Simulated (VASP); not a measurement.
Here is a VASP 6.6.1 calculation.

File INCAR:

```
PREC = Accurate
ENCUT = 520
EDIFF = 1E-6
ISMEAR = -1
SIGMA = 0.02
LREAL = Auto
LASPH = True
NELM = 120
ALGO = Normal
ISIF = 2
LWAVE = False
LCHARG = False
GGA = PE
IVDW = 12
NBANDS = 67
GGA_COMPAT = False
```

Contents of KPOINTS:

```
regular mesh
0
Gamma
  1 1 1
```

Contents of POSCAR:

```
H23NO10
1.0
    6.9726830000      0.0000000000      0.0000000000
    0.0000000000      6.9726830000      0.0000000000
    0.0000000000      0.0000000000      6.9726830000
O H N
10 23 1
Direct
    0.4217028079      0.9429799117      0.3316227053
    0.3836399848      0.5911497769      0.1945735953
    1.0908139664      0.9602472965      0.5645602991
    0.6088760955      0.6291982584      0.5416853168
    0.8229830612      0.1378809276      0.3390947215
    0.2369532646      0.2535322486      0.7536697137
    0.5873779146      0.1071467038      0.7304648727
    0.6599611656      0.4684997152      0.9103956110
    1.0236805545      0.3994301763      0.0819483691
    1.0194497584      0.5644168823      0.6082163781
    0.5317321897      1.0297184025      0.3137816533
    0.4447068653      0.8269413653      0.2531019982
    0.4773915579      0.5243318820      0.1135000688
    0.2561137513      0.5301115797      0.1751406166
    0.9888446097      1.0312099374      0.4809482949
    1.2016177991      0.9319511585      0.4874307351
    0.5509357015      0.7549030983      0.5348873597
    0.5372680789      0.5639722902      0.4437459727
    0.8463600023      0.0389233241      0.2314460589
    0.8568007466      0.2666262040      0.2969445191
    0.1876895881      0.3617545785      0.6753497900
    0.1640114716      0.1447792765      0.6956576113
    0.4642402358      0.1759867758      0.7308090731
    0.6324681618      0.1292328936      0.6009021205
    0.6567486289      0.5301402631      0.7841171038
    0.6283090741      0.3298013118      0.8810668720
    0.8978896646      0.4267797633      0.0230183991
    1.0843028430      0.3192601757     -0.0218567229
    1.0645400056      0.7001322160      0.6017339380
    0.8855127933      0.5732656999      0.5923114531
    0.8935297933      0.7438026367      0.0539103814
    0.7703634311      0.9107541530     -0.0554019163
    0.9937638066      0.9377165146     -0.0217563311
    0.8738673478      0.8916366914      0.0468686157
```

Potentials or basis: VASP PAW PBE potentials, release 64 (O, H, N).

Command:

```bash
$ cat potpaw_PBE.64/O/POTCAR potpaw_PBE.64/H/POTCAR potpaw_PBE.64/N/POTCAR > POTCAR
$ mpirun -np 1 vasp_gam > vasp.out
```

(1) What does it give for the band gap on the k mesh?

(2) Predict the pressure.

## Answers

(1) 4.65 eV.

(2) -0.3 GPa.

Caveat: the k points lie up to 0.90 Å⁻¹ apart; the atoms stand as in a frame of molecular dynamics.

Time and hardware: the PBE+D3(BJ) single point behind this (34 atoms in its input) needed 66 s (wall time) on one MPI rank of Intel Xeon (Emerald Rapids). The host was shared with other jobs.
